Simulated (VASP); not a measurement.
SiC, 2 atoms in the cell. The structure is cubic, space group F-43m (No. 216). Conventional cell: a = 4.358 Å, b = 4.358 Å, c = 4.358 Å, α = 90.00°, β = 90.00°, γ = 90.00°. Within 2.5 Å of Si (site symmetry -43m) lie 4 C at 1.89 Å. C (site symmetry -43m) has 4 Si at 1.89 Å within 2.5 Å. 

- Program: VASP 6.6.1
- Task: G0W0 quasiparticle levels
- Functional: PBE
- Potentials or basis: VASP PAW PBE potentials, release 64 (Si_GW, C_GW)
- Cutoff: 500 eV
- k mesh: 6 × 6 × 6
- Occupations: gaussian, width 0.01 eV
- Spin: no spin polarisation
- Dipole correction: no
- GW scheme: G0W0
- GW iterations: 1
- Cutoff of the response function: 180
- Frequency points: 96
- Empty bands: 204
- Further INCAR settings: ALGO = EVGW0; EDIFF = 1e-08; NBANDS = 208

Potentials or basis: VASP PAW PBE potentials, release 64 (Si_GW, C_GW).

Run with:

```console
$ cat potpaw_PBE.64/Si_GW/POTCAR potpaw_PBE.64/C_GW/POTCAR > POTCAR
$ cp INCAR.step1 INCAR
$ mpirun -np 1 vasp_std > vasp.out
$ cp INCAR.step2 INCAR
$ mpirun -np 1 vasp_std > vasp.out
$ cp INCAR.step3 INCAR
$ mpirun -np 1 vasp_std > vasp.out
```

Hardware: 1 thread of Intel Xeon 8259CL (shared host).

Problem. Estimate the wall time of this run.

Solution. Run time: 14 min on 1 thread of Intel Xeon 8259CL, on a shared host, peak memory 0.69 GiB. Counts: k points 16.
